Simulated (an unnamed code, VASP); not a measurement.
Two plane-wave programs on Sc3Al

```xyz
4
Lattice="4.3748 0.0000 0.0000 0.0000 4.3748 -0.1094 0.0000 -0.1094 4.3748" Properties=species:S:1:pos:R:3 pbc="T T T"
Sc    2.1874   -0.0547    2.1874
Sc    0.0000    2.1327    2.1327
Sc    2.1874    2.1874   -0.0547
Al    0.0000    0.0000    0.0000
```

Change from the starting cell: strain -0.0500 x Voigt [0, 0, 0, 1, 0, 0], atoms carried along.

Alike in both runs: task single point; functional PBEsol; k mesh 12 × 12 × 12; occupations gaussian, width 0.15 eV; no spin polarisation.

```csv
,VASP,unnamed code
version,VASP 6.6.1,unnamed code
potentials or method,"VASP PAW PBE potentials, release 64 (Sc_sv, Al)","scalar-relativistic, plane waves, PAW"
plane-wave cutoff (eV),520,420
valence electrons in the cell,36,36
```

```csv
,VASP,unnamed code,unnamed code less VASP
gap on the k mesh at the Fermi level (eV),none,none,-
pressure (GPa),0.3,0.2,-0.08
"traceless stress, the component that is largest in VASP (GPa)",2.76,2.75,-0.005
```

VASP's potentials were made for PBE, not for PBEsol. A gap of «none» marks a metal or a gap that the smearing closes. The functional is the same, so the differences come from potentials, cutoffs and numerics.

How long it took:

- unnamed code: 24 s of wall time on 1 thread of an Intel Xeon at 2.7 GHz, started by `dft run input.yaml --threads 1 --pin off --max-ram 2560MiB --backend cpu --events-out ev --progress --plain --runs-dir out`.

Each time is that of a single run on a shared host, so it is rough. A time includes anything else that the run computed. The unnamed code was a development build. These times show the scale of the cost.
